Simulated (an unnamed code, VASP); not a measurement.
# Two plane-wave programs on TaN

INCAR

```
SYSTEM = TaN
PREC     = Accurate       ! precision mode
ENCUT    = 700            ! plane-wave cutoff, eV
EDIFF    = 1E-6           ! SCF threshold, eV
ISMEAR   = 0              ! smearing method
SIGMA    = 0.02           ! smearing width, eV
LREAL    = .FALSE.        ! projectors in reciprocal space
LASPH    = .TRUE.         ! aspherical terms in the spheres
NELM     = 120            ! most SCF steps
ALGO     = Normal         ! electronic algorithm
ISIF     = 2              ! what is computed and relaxed
LWAVE    = .FALSE.        ! write WAVECAR
LCHARG   = .FALSE.        ! write CHGCAR
GGA      = PE             ! functional
NBANDS   = 16             ! bands
GGA_COMPAT= .FALSE.
```

KPOINTS

```
Automatic mesh
0
G
  12 12 8
  0 0 0
```

Contents of POSCAR:

```
TaN
1.0
    3.1432890615      0.0000000000      0.0000000000
   -1.5716445308      2.7221681787      0.0000000000
    0.0000000000      0.0000000000      5.0323740314
Ta N
1 1
Direct
    0.3333333333      0.6666666667      0.8078798455
    0.6666666667      0.3333333333      0.6499118545
```

Input for the unnamed code:

```yaml
crystal:
  lattice:
    - [3.1432890615, 0.0, 0.0]
    - [-1.5716445308, 2.7221681787, 0.0]
    - [0.0, 0.0, 5.0323740314]
  atoms:
    - { symbol: Ta, position: [0.3333333333, 0.6666666667, 0.8078798455] }
    - { symbol: "N", position: [0.6666666667, 0.3333333333, 0.6499118545] }
basis:
  ecutwfc: 420
kpoints:
  mp_grid: { grid: [12, 12, 8] }
  band_path:
    path:
      - [[0.0, 0.0, 0.0], [0.5, 0.0, 0.0], [0.33333333, 0.33333333, 0.0], [0.0, 0.0, 0.0], [0.0, 0.0, 0.5], [0.5, 0.0, 0.5], [0.33333333, 0.33333333, 0.5], [0.0, 0.0, 0.5]]
      - [[0.5, 0.0, 0.5], [0.5, 0.0, 0.0]]
      - [[0.33333333, 0.33333333, 0.5], [0.33333333, 0.33333333, 0.0]]
    npoints: 14
hamiltonian:
  xc: pbe
scf:
  occupations: { method: gaussian, width: 0.02 }
  n_extra_bands: 6
output:
  forces: true
  stress: true
  eigenvalues: true
  populations: true
  dos: { projected: true, de: 0.02, nscf_kmesh: { grid: [18, 18, 12] } }
  bader: true
  write_density: true
  write_potential: true
  elf: true
  volumetric_format: npy
```

Alike in both runs: task single point; functional PBE; k mesh 12 × 12 × 8; occupations gaussian, width 0.02 eV; no spin polarisation.

|  | VASP | unnamed code |
| --- | --- | --- |
| version | VASP 6.6.1 | unnamed code |
| potentials or method | VASP PAW PBE potentials, release 64 (Ta_sv_GW, N) | scalar-relativistic, plane waves, PAW |
| plane-wave cutoff (eV) | 700 | 420 |
| valence electrons in the cell | 18 | 18 |

|  | VASP | unnamed code | unnamed code less VASP |
| --- | --- | --- | --- |
| gap on the k mesh at the Fermi level (eV) | 0.53 | 0.52 | -0.004 |
| least direct gap on the mesh (eV) | 0.63 | 0.63 | -0.004 |
| pressure (GPa) | 0.1 | 0.0 | -0.06 |
| traceless stress, the component that is largest in VASP (GPa) | -0.11 | 0.03 | +0.141 |
| rms of the force components (eV/Å) | 0.019 | 0.001 | -0.0182 |

Atom by atom the forces differ by 0.019 eV/Å (rms over components).

Neither program's run includes spin-orbit coupling.

Time and hardware:

|  | unnamed code | VASP |
| --- | --- | --- |
| wall time | 46 s | not given |
| run on | 1 thread | 1 core |
| processor | AMD EPYC 7B13 (Zen 3) | Intel Xeon 6975P-C (Granite Rapids) |
| launch command | `dft run input.yaml --threads 1 --pin off --max-ram 2560MiB --backend cpu --events-out ev --progress --plain --runs-dir out` | `mpirun -np 1 vasp_std > vasp.out` |

Each time is that of a single run on a host shared with other jobs, which can slow it. A run may also have computed things that aren't shown. The unnamed code was a development build.
